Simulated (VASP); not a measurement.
Wanted: the native input for a VASP 6.6.1 run.

* Task: single point
* Functional: BLYP
* Potentials or basis: VASP PAW PBE potentials, release 64 (Cs_sv, Br)
* Cutoff: 500 eV
* k mesh: 6 × 6 × 6
* Occupations: fermi-dirac, width 0.05 eV
* Spin: no spin polarisation
* Dipole correction: no
* Further INCAR settings: ALGO = Normal; EDIFF = 1e-06; NBANDS = 15

The structure of CsBr lies in POSCAR:

```
CsBr
1.0
    0.0000000000      3.7802201916      3.7802201916
    3.7802201916      0.0000000000      3.7802201916
    3.7802201916      3.7802201916      0.0000000000
Cs Br
1 1
Direct
    0.0000000000      0.0000000000      0.0000000000
    0.5000000000      0.5000000000      0.5000000000
```

One way to write it, as run:

INCAR

```
SYSTEM = CsBr
AGGAC    = 1.0          
AGGAX    = 1.0          
ALDAC    = 0.0          
ALDAX    = 1.0          
ALGO     = Normal         ! electronic algorithm
EDIFF    = 1E-6           ! SCF threshold, eV
ENCUT    = 500            ! plane-wave cutoff, eV
GGA      = B5             ! functional
GGA_COMPAT= .FALSE.      
ISIF     = 2              ! what is computed and relaxed
ISMEAR   = -1             ! smearing method
LASPH    = .TRUE.         ! aspherical terms in the spheres
LCHARG   = .FALSE.        ! write CHGCAR
LREAL    = .FALSE.        ! projectors in reciprocal space
LWAVE    = .FALSE.        ! write WAVECAR
NBANDS   = 15             ! bands
NELM     = 120            ! most SCF steps
PREC     = Accurate       ! precision mode
SIGMA    = 0.05           ! smearing width, eV
```

KPOINTS

```
k-points
0
G
  6 6 6
  0 0 0
```

Potentials or basis: VASP PAW PBE potentials, release 64 (Cs_sv, Br).

The run is started by

```bash
$ cat potpaw_PBE.64/Cs_sv/POTCAR potpaw_PBE.64/Br/POTCAR > POTCAR
$ mpirun -np 1 vasp_std > vasp.out
```

It gave:

* Pressure: 0.0 GPa
* Band gap on the k mesh: 4.09 eV

Caveat: the PAW data sets were made with another functional, which shifts forces and pressure a little; spin-orbit coupling is left out, which moves the levels of the heavy elements.

Wall time 39 s on 1 thread of AMD EPYC 7R13 Processor (Zen 3), on a shared host, peak memory 0.21 GiB.
